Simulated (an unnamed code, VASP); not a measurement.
**Two plane-wave programs on Y**

The input INCAR:

```
SYSTEM = Y
  ALGO = Normal
  EDIFF = 1E-6
  ENCUT = 520
  ISIF = 2
  ISMEAR = -1
  LASPH = .True.
  LCHARG = .False.
  LREAL = .False.
  LWAVE = .False.
  NBANDS = 24
  NELM = 100
  PREC = Accurate
  SIGMA = 0.1
```

The input KPOINTS:

```
k-points
0
Gamma
  8 8 10
  0 0 0
```

File POSCAR:

```
Y
1.0
    5.4761355907      0.0000000000      0.0000000000
   -2.7380677953      4.7424725361      0.0000000000
    0.0000000000      0.0000000000      3.4094713393
Y
3
Direct
    0.0000000000      0.0000000000      0.0000000000
    0.3333333333      0.6666666667      0.5000000000
    0.6666666667      0.3333333333      0.5000000000
```

Input for the unnamed code:

```yaml
crystal:
  lattice:
    - [5.4761355907, 0.0, 0.0]
    - [-2.7380677953, 4.7424725361, 0.0]
    - [0.0, 0.0, 3.4094713393]
  atoms:
    - { symbol: "Y", position: [0.0, 0.0, 0.0] }
    - { symbol: "Y", position: [0.3333333333, 0.6666666667, 0.5] }
    - { symbol: "Y", position: [0.6666666667, 0.3333333333, 0.5] }
hamiltonian:
  xc: lda
  pseudopotentials:
    kind: paw
    paw:
      "Y": "pseudopotentials/Y.paw"
basis:
  ecutwfc: 420
  fft_grid_basis: typed
kpoints:
  mp_grid: { grid: [8, 8, 10], shift: [0, 0, 0] }
magnetization:
  spin_polarized: false
scf:
  occupations: { method: fermi_dirac, width: 0.1 }
  lower_state_search: "off"
output:
  stress: true
```

Alike in both runs: task single point; functional LDA; k mesh 8 × 8 × 10; occupations fermi-dirac, width 0.1 eV; no spin polarisation.

|  | VASP | unnamed code |
| --- | --- | --- |
| version | VASP 6.6.1 | unnamed code |
| potentials or method | VASP PAW LDA potentials, release 64 (Y_sv), cutoff 520 eV | plane waves (420 eV) with PAW, scalar-relativistic |
| valence electrons in the cell | 33 | 33 |

```csv
,VASP,unnamed code,unnamed code less VASP
pressure (GPa),-0.1,0.0,+0.15
```

LDA's correlation is that of Perdew and Zunger in VASP and of Perdew and Wang (1992) in the unnamed code.
